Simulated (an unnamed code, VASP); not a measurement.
# Two plane-wave programs on NaH

```
Na H
1.0
     0.00000    2.38642    2.38642
     2.38642    0.00000    2.38642
     2.38642    2.38642    0.00000
Na H
1 1
Direct
  0.00000 0.00000 0.00000
  0.50000 0.50000 0.50000
```

Alike in both runs: task relaxation of cell and atoms; functional LDA; k mesh 8 × 8 × 8; occupations gaussian, width 0.02 eV; no spin polarisation.

|  | VASP | unnamed code |
| --- | --- | --- |
| version | VASP 6.6.1 | unnamed code |
| potentials or method | VASP PAW LDA potentials, release 64 (Na_pv, H), cutoff 500 eV | scalar-relativistic, plane waves, PAW |
| valence electrons in the cell | 8 | 10 |

The unnamed code gave:

- gap on the k mesh at the Fermi level, each at its own relaxed structure (eV): 3.55
- relaxed volume (Å³/atom): 12.89
- relaxed cell length with the largest relative difference (Å): 3.316

Which values does VASP return?

gap on the k mesh at the Fermi level, each at its own relaxed structure (eV): 3.55; relaxed volume (Å³/atom): 12.87; relaxed cell length with the largest relative difference (Å): 3.315.

LDA's correlation is that of Perdew and Zunger in VASP and of Perdew and Wang (1992) in the unnamed code. VASP's potentials hold 8 valence electrons a cell and the unnamed code's 10, so a difference there can come from the potentials and not from the codes.

Cost of the runs:

- unnamed code: 1.4 s of wall time on 2 threads of an Arm Neoverse V1, started by `dft run input.yaml --threads 2 --pin off --max-ram 5120MiB --backend cpu --events-out ev --progress --plain --runs-dir out`.

Each run was timed once on a shared host, so it is rough. The unnamed code's time covers its whole relaxation, of 4 steps. The unnamed code was a development build.
